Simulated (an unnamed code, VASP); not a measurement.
# Se: VASP beside the unnamed code

```
CELL_PARAMETERS angstrom
4.06815 0.00000 0.00000
-2.03407 3.52312 0.00000
0.00000 0.00000 5.12773
ATOMIC_POSITIONS crystal
Se 0.24735 0.00000 0.33333
Se 0.00000 0.24735 0.66667
Se 0.75265 0.75265 0.00000
```

Alike in both runs: task relaxation of cell and atoms; functional PBE; k mesh 12 × 12 × 8; occupations gaussian, width 0.02 eV; no spin polarisation.

```csv
,VASP,unnamed code
version,VASP 6.6.1,unnamed code
potentials or method,"VASP PAW PBE potentials, release 64 (Se), cutoff 600 eV","scalar-relativistic, plane waves, PAW"
valence electrons in the cell,18,48
```

The unnamed code gave:

```
gap on the k mesh at the Fermi level, each at its own relaxed structure (eV) : 1.04
relaxed volume (Å³/atom)                                                     : 29.85
relaxed cell length with the largest relative difference (Å)                 : 5.043
```

Problem. What did VASP give for the same quantities?

Solution. gap on the k mesh at the Fermi level, each at its own relaxed structure (eV): 1.02; relaxed volume (Å³/atom): 29.88; relaxed cell length with the largest relative difference (Å): 5.046.

VASP's potentials hold 18 valence electrons a cell and the unnamed code's 48, so a difference there can come from the potentials and not from the codes.

Noted on VASP's run: the volume moved by over 15 %.

How long it took:

- unnamed code: 260 s of wall time on 2 threads of an Intel Xeon at 2.5 GHz (Skylake/Cascade Lake), started by `dft run input.yaml --threads 2 --pin off --max-ram 5120MiB --backend cpu --events-out ev --progress --plain --runs-dir out`.

Each run was timed once on a host shared with other jobs, which can slow it. The unnamed code's time covers its whole relaxation, of 12 steps. The unnamed code was a development build.
